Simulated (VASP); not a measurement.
# ZrTi3N4 (P-6m2) in VASP: further runs

The runs below take ZrTi3N4 through single point, relaxation of cell and atoms, with PBE.

Everything below comes from runs of VASP 6.6.1. Logs are shortened: lines on timing, memory, paths and dates and some standing lists are left out, and cuts for length are marked.

## (1) The cell of the first run

The structure is hexagonal, space group P-6m2 (No. 187). The conventional cell has a = 3.008 Å, b = 3.008 Å, c = 10.449 Å, α = 90.00°, β = 90.00°, γ = 120.00°. Within 3.2 Å of Zr (site symmetry -6m2) lie 6 N at 2.24 Å and 6 Zr at 3.01 Å and 6 Ti at 3.20 Å. Ti (site symmetry 3m) has 6 N at 2.15 Å within 2.8 Å. Within 2.8 Å of Ti (site symmetry -6m2) lie 6 N at 2.15 Å. Within 3.1 Å of N (site symmetry 3m) lie 3 Ti at 2.15 Å and 3 Zr at 2.24 Å and 8 N at 2.54 to 3.01 Å. Within 2.8 Å of N (site symmetry 3m) lie 6 Ti at 2.15 Å and 2 N at 2.54 Å.

## (2) Single point, PBE

File INCAR:

```
SYSTEM = ZrTi3N4
  PREC = Accurate
  ENCUT = 600
  EDIFF = 1E-6
  ISMEAR = 0
  SIGMA = 0.1
  LREAL = .False.
  LASPH = .True.
  NELM = 120
  ALGO = Normal
  ISIF = 2
  LWAVE = .False.
  LCHARG = .False.
  GGA = PE
  NBANDS = 44
  GGA_COMPAT = .False.
```

File KPOINTS:

```
regular mesh
0
Gamma
  12 12 4
  0 0 0
```

File POSCAR:

```
ZrTi3N4
1.0
    3.0076927174      0.0000000000      0.0000000000
   -1.5038463587      2.6047383001      0.0000000000
    0.0000000000      0.0000000000     10.4491702214
Zr Ti N
1 3 4
Direct
    0.6666666667      0.3333333333      0.5000000000
    0.3333333333      0.6666666667      0.7568954503
    0.3333333333      0.6666666667      0.2431045497
    0.6666666667      0.3333333333      0.0000000000
    0.0000000000      0.0000000000      0.6355843640
    0.0000000000      0.0000000000      0.1215842727
    0.0000000000      0.0000000000      0.8784157273
    0.0000000000      0.0000000000      0.3644156360
```

Potentials or basis: VASP PAW PBE potentials, release 64 (Zr_sv, Ti_sv, N).

Started as:

```
cat potpaw_PBE.64/Zr_sv/POTCAR potpaw_PBE.64/Ti_sv/POTCAR potpaw_PBE.64/N/POTCAR > POTCAR
mpirun -np 1 vasp_std > vasp.out
```

OUTCAR:

```text
SYSTEM = ZrTi3N4
   PREC = Accurate
   ENCUT = 600
   EDIFF = 1E-6
   ISMEAR = 0
   LREAL = .False.
   LASPH = .True.
   NELM = 120
   ISIF = 2
   GGA = PE

 ion  position               nearest neighbor table
   1  0.667  0.333  0.500-   5 2.24   8 2.24   5 2.24   8 2.24   5 2.24   8 2.24   2 3.20   3 3.20
                             2 3.20   3 3.20   2 3.20   3 3.20
   2  0.333  0.667  0.757-   5 2.15   5 2.15   5 2.15   7 2.15   7 2.15   7 2.15   1 3.20   1 3.20
                             1 3.20
   3  0.333  0.667  0.243-   8 2.15   8 2.15   8 2.15   6 2.15   6 2.15   6 2.15   1 3.20   1 3.20
                             1 3.20
   4  0.667  0.333  0.000-   6 2.15   7 2.15   6 2.15   7 2.15   6 2.15   7 2.15
   5  0.000  0.000  0.636-   2 2.15   2 2.15   2 2.15   1 2.24   1 2.24   1 2.24
   6  0.000  0.000  0.122-   3 2.15   3 2.15   3 2.15   4 2.15   4 2.15   4 2.15
   7  0.000  0.000  0.878-   2 2.15   2 2.15   2 2.15   4 2.15   4 2.15   4 2.15
   8  0.000  0.000  0.364-   3 2.15   3 2.15   3 2.15   1 2.24   1 2.24   1 2.24

  LATTYP: Found a hexagonal cell.
 ALAT       =     3.0076927174
 C/A-ratio  =     3.4741481937

  Lattice vectors:

 A1 = (   3.0076927174,   0.0000000000,   0.0000000000)
 A2 = (  -1.5038463587,   2.6047383001,   0.0000000000)
 A3 = (   0.0000000000,   0.0000000000,  10.4491702214)

Analysis of symmetry for initial positions (statically):
=====================================================================
 Subroutine PRICEL returns:
 Original cell was already a primitive cell.

 Routine SETGRP: Setting up the symmetry group for a
 hexagonal supercell.

 Subroutine GETGRP returns: Found 12 space group operations
 (whereof 12 operations were pure point group operations)
 out of a pool of 24 trial point group operations.

The static configuration has the point symmetry D_3h.

Analysis of symmetry for dynamics (positions and initial velocities):
=====================================================================
 Subroutine PRICEL returns:
 Original cell was already a primitive cell.

 Routine SETGRP: Setting up the symmetry group for a
 hexagonal supercell.

 Subroutine GETGRP returns: Found 12 space group operations
 (whereof 12 operations were pure point group operations)
 out of a pool of 24 trial point group operations.

The dynamic configuration has the point symmetry D_3h.

 Subroutine INISYM returns: Found 12 space group operations
 (whereof 12 operations are pure point group operations),
 and found     1 'primitive' translations

----------------------------------------------------------------------------------------

                                     Primitive cell

  volume of cell :      81.8614

  direct lattice vectors                    reciprocal lattice vectors
     3.007692717  0.000000000  0.000000000     0.332480773  0.191957864  0.000000000
    -1.503846359  2.604738300  0.000000000     0.000000000  0.383915728  0.000000000
     0.000000000  0.000000000 10.449170221     0.000000000  0.000000000  0.095701379

  length of vectors
     3.007692717  3.007692717 10.449170221     0.383915728  0.383915728  0.095701379

  position of ions in fractional coordinates (direct lattice)
     0.666666667  0.333333333  0.500000000
     0.333333333  0.666666667  0.756895450
     0.333333333  0.666666667  0.243104550
     0.666666667  0.333333333  0.000000000
     0.000000000  0.000000000  0.635584364
     0.000000000  0.000000000  0.121584273
     0.000000000  0.000000000  0.878415727
     0.000000000  0.000000000  0.364415636

  ion indices of the primitive-cell ions
   primitive index   ion index
                 1           1
                 2           2
                 3           3
                 4           4
                 5           5
                 6           6
                 7           7
                 8           8

----------------------------------------------------------------------------------------

 KPOINTS: regular mesh

Automatic generation of k-mesh.
 Grid dimensions read from file:
 generate k-points for:   12   12    4

 Generating k-lattice:

  Cartesian coordinates                     Fractional coordinates (reciprocal lattice)
     0.027706731  0.015996489  0.000000000     0.083333333  0.000000000  0.000000000
     0.000000000  0.031992977  0.000000000     0.000000000  0.083333333  0.000000000
     0.000000000  0.000000000  0.023925345     0.000000000  0.000000000  0.250000000

  Length of vectors
     0.031992977  0.031992977  0.023925345

  Shift w.r.t. Gamma in fractional coordinates (k-lattice)
     0.000000000  0.000000000  0.000000000

 Subroutine IBZKPT returns following result:
 ===========================================

 Found     57 irreducible k-points:

 Following reciprocal coordinates:
            Coordinates               Weight
  0.000000  0.000000  0.000000      1.000000
  0.083333  0.000000  0.000000      6.000000
  0.166667 -0.000000  0.000000      6.000000
  0.250000  0.000000  0.000000      6.000000
  0.333333  0.000000  0.000000      6.000000
  0.416667  0.000000  0.000000      6.000000
[... 16 lines left out ...]
  0.250000  0.000000  0.250000     12.000000
  0.333333  0.000000  0.250000     12.000000
 [... further k-points ...]
   k-points           NKPTS =     57   k-points in BZ     NKDIM =     57   number of bands    NBANDS=     44
   number of dos      NEDOS =    301   number of ions     NIONS =      8
   total plane-waves  NPLWV =  48384
   dimension x,y,z NGX =    24 NGY =   24 NGZ =   84
   dimension x,y,z NGXF=    48 NGYF=   48 NGZF=  168
   ions per type =               1   3   4
   NGX,Y,Z   is equivalent  to a cutoff of  13.27, 13.27, 13.36 a.u.
   NGXF,Y,Z  is equivalent  to a cutoff of  26.53, 26.53, 26.73 a.u.
 SYSTEM =  ZrTi3N4
   PREC   = accura    normal or accurate (medium, high low for compatibility)
   ISTART =      0    job   : 0-new  1-cont  2-samecut
   ICHARG =      2    charge: 1-file 2-atom 10-const
   ISPIN  =      1    spin polarized calculation?
   LNONCOLLINEAR =      F non collinear calculations
   LSORBIT =      F    spin-orbit coupling
   LASPH  =      T    aspherical Exc in radial PAW
   ENCUT  =  600.0 eV  44.10 Ry    6.64 a.u.   6.01  6.01 20.87*2*pi/ulx,y,z
   NELM   =    120;   NELMIN=  2; NELMDL= -5     # of ELM steps
   EDIFF  = 0.1E-05   stopping-criterion for ELM
   LREAL  =      F    real-space projection
   EDIFFG = 0.1E-04   stopping-criterion for IOM
   NSW    =      0    number of steps for IOM
   IBRION =     -1    ionic relax: 0-MD 1-quasi-New 2-CG
   NFREE  =      0    steps in history (QN), initial steepest desc. (CG)
   ISIF   =      2    stress and relaxation
   ISYM   =      2    0-nonsym 1-usesym 2-fastsym
   POTIM  = 0.5000    time-step for ionic-motion
   TEBEG  =    0.0;   TEEND  =   0.0 temperature during run
   PSTRESS=    0.0 pullay stress
   NELECT =      68.0000    total number of electrons
   NUPDOWN=      -1.0000    fix difference up-down
   EMIN   =  10.00;   EMAX   =-10.00  energy-range for DOS
   EFERMI =   0.00;   METHOD = LEGACY
   ISMEAR =     0;   SIGMA  =   0.10  broadening in eV -4-tet -1-fermi 0-gaus
   EFERMI_NEDOS =   21; number of points for ismear=-14 and -15
   IALGO  =     38    algorithm
   IMIX   =      4    mixing-type and parameters
     AMIX     =   0.40;   BMIX     =  1.00
     AMIX_MAG =   1.60;   BMIX_MAG =  1.00
  volume/ion in A,a.u.               =      10.23        69.05
  Fermi-wavevector in a.u.,A,eV,Ry     =   1.538927  2.908150 32.222627  2.368296
  Thomas-Fermi vector in A             =   2.645227
   LORBIT       =      0    0 simple, 1 ext, 2 COOP (PROOUT), +10 PAW based schemes
   GGA     = PE    functional components
   LHFCALC =     F    Hartree Fock is set to
   AEXX    =    0.0000 exact exchange contribution
   IVDW    =     0    specifies the selected vdW correction
   LEPSILON=     F    determine dielectric tensor
   LRPA    =     F    only Hartree local field effects (RPA)
 non-spin polarized calculation
 Gauss-broadening in eV      SIGMA  =   0.10
  energy-cutoff  :      600.00
  volume of cell :       81.86
 maximum number of plane-waves:      2772
   NGX = 13   NGY = 13   NGZ = 41

 number of electron      68.0000008 magnetization

 Free energy of the ion-electron system (eV)
  ---------------------------------------------------
  ext. energy  EPLUGINS =         0.00000000
  ---------------------------------------------------
  free energy    TOTEN  =       -78.15962278 eV

  energy without entropy =      -78.14609401  energy(sigma->0) =      -78.15285840

 E-fermi :  11.0957     XC(G=0): -12.8384

 val. band max:       11.0907471412   @ k =   0.4167   0.0000   0.0000
 cond. band min:      11.1003835919   @ k =   0.1667   0.0833   0.0000
 fundamental gap:      0.0096364507
 Fermi energy:        11.0956672989

 k-point     1 :       0.0000    0.0000    0.0000
  band No.  band energies     occupation
      1     -46.5461      2.00000
      2     -46.4432      2.00000
      3     -46.4372      2.00000
      4     -37.8770      2.00000
      5     -23.0389      2.00000
      6     -22.8022      2.00000
[... 36 lines left out ...]
     43      12.8726      0.00000
     44      12.8726      0.00000

 k-point     2 :       0.0833    0.0000    0.0000
  band No.  band energies     occupation
      1     -46.5418      2.00000
      2     -46.4393      2.00000
      3     -46.4336      2.00000
      4     -37.8627      2.00000
      5     -23.0276      2.00000
      6     -22.7994      2.00000
[... 36 lines left out ...]
     43      13.0872      0.00000
     44      13.3192      0.00000

 k-point     3 :       0.1667   -0.0000    0.0000
  band No.  band energies     occupation
      1     -46.5300      2.00000
      2     -46.4283      2.00000
      3     -46.4236      2.00000
      4     -37.8232      2.00000
      5     -22.9965      2.00000
      6     -22.8004      2.00000
[... 976 lines left out ...]
     43      13.7237      0.00000
     44      14.0986      0.00000

 k-point    24 :       0.3333    0.0000    0.2500
  band No.  band energies     occupation
      1     -46.4975      2.00000
      2     -46.3984      2.00000
      3     -46.3963      2.00000
      4     -37.7136      2.00000
      5     -22.9427      2.00000
      6     -22.9317      2.00000
[... 36 lines left out ...]
     43      13.8945      0.00000
     44      14.0169      0.00000

 [... further k-points ...]

------------------------ aborting loop because EDIFF is reached ----------------------------------------

  FORCE on cell =-STRESS in cart. coord.  units (eV):
  Direction    XX          YY          ZZ          XY          YZ          ZX
  --------------------------------------------------------------------------------------
  -------------------------------------------------------------------------------------
  Total        0.1630415      0.1630415      0.1622203     -0.0000000     -0.0000000      0.0000000
  in kB        3.1910187      3.1910187      3.1749461     -0.0000000     -0.0000000      0.0000000
  external PRESSURE =       3.1856612 kB  Pullay stress =       0.0000000 kB

 VOLUME and BASIS-vectors are now :
 -----------------------------------------------------------------------------
  energy-cutoff  :      600.00
  volume of cell :       81.86
      direct lattice vectors                 reciprocal lattice vectors
     3.007692717  0.000000000  0.000000000     0.332480773  0.191957864  0.000000000
    -1.503846359  2.604738300  0.000000000     0.000000000  0.383915728  0.000000000
     0.000000000  0.000000000 10.449170221     0.000000000  0.000000000  0.095701379

 POSITION                                       TOTAL-FORCE (eV/Angst)
 -----------------------------------------------------------------------------------
      1.50385      0.86825      5.22459         0.000000      0.000000     -0.000000
     -0.00000      1.73649      7.90893        -0.000000     -0.000000      0.000816
     -0.00000      1.73649      2.54024        -0.000000     -0.000000     -0.000816
      1.50385      0.86825      0.00000         0.000000      0.000000     -0.000000
      0.00000      0.00000      6.64133        -0.000000      0.000000     -0.003323
      0.00000      0.00000      1.27045         0.000000      0.000000     -0.002594
      0.00000      0.00000      9.17872         0.000000      0.000000      0.002594
      0.00000      0.00000      3.80784        -0.000000      0.000000      0.003323
 -----------------------------------------------------------------------------------
    total drift:                               -0.000000      0.000000      0.000000

  FREE ENERGIE OF THE ION-ELECTRON SYSTEM (eV)
  ---------------------------------------------------
  free  energy   TOTEN  =       -78.1596227822 eV

  energy  without entropy=      -78.1460940138  energy(sigma->0) =      -78.15285840
```

Wall time 4.7 min (1 thread of Oxide Virtual Turin-like, shared host); peak memory 0.32 GiB.

What came out:

```yaml
Free_energy: -78.1596 eV
Pressure: 0.3 GPa
Largest_force: 0.003 eV/Å
Band_gap_on_the_k_mesh: zero (bands 34 and 35 overlap by 0.93 eV)
```

Forces on the atoms (eV/Å):
```
Zr   0.000  0.000  0.000
Ti   0.000  0.000  0.001
Ti   0.000  0.000 -0.001
Ti   0.000  0.000  0.000
N    0.000  0.000 -0.003
N    0.000  0.000 -0.003
N    0.000  0.000  0.003
N    0.000  0.000  0.003
```

Levels at points of the mesh, in eV from the Fermi level:
```tsv
k point	band 30	band 31	band 32	band 33	band 34	band 35	band 36	band 37	band 38	band 39
(0.00, 0.00, 0.00)	-2.89	-2.89	-0.95	-0.72	0.20	0.20	0.77	0.77	1.39	1.47
(0.50, 0.00, 0.00)	-3.86	-2.81	-2.30	-1.85	-0.16	0.10	1.78	2.06	2.19	2.21
(0.00, 0.00, 0.50)	-3.18	-2.97	-2.88	0.52	0.64	0.64	0.76	0.82	0.82	0.96
(0.50, 0.00, 0.50)	-3.37	-3.28	-3.09	-1.23	-0.85	0.91	1.15	2.06	2.14	2.39
```

[end of part 1 of 3]

The gap in the log of VASP goes by the Fermi energy; the results here count the filled bands.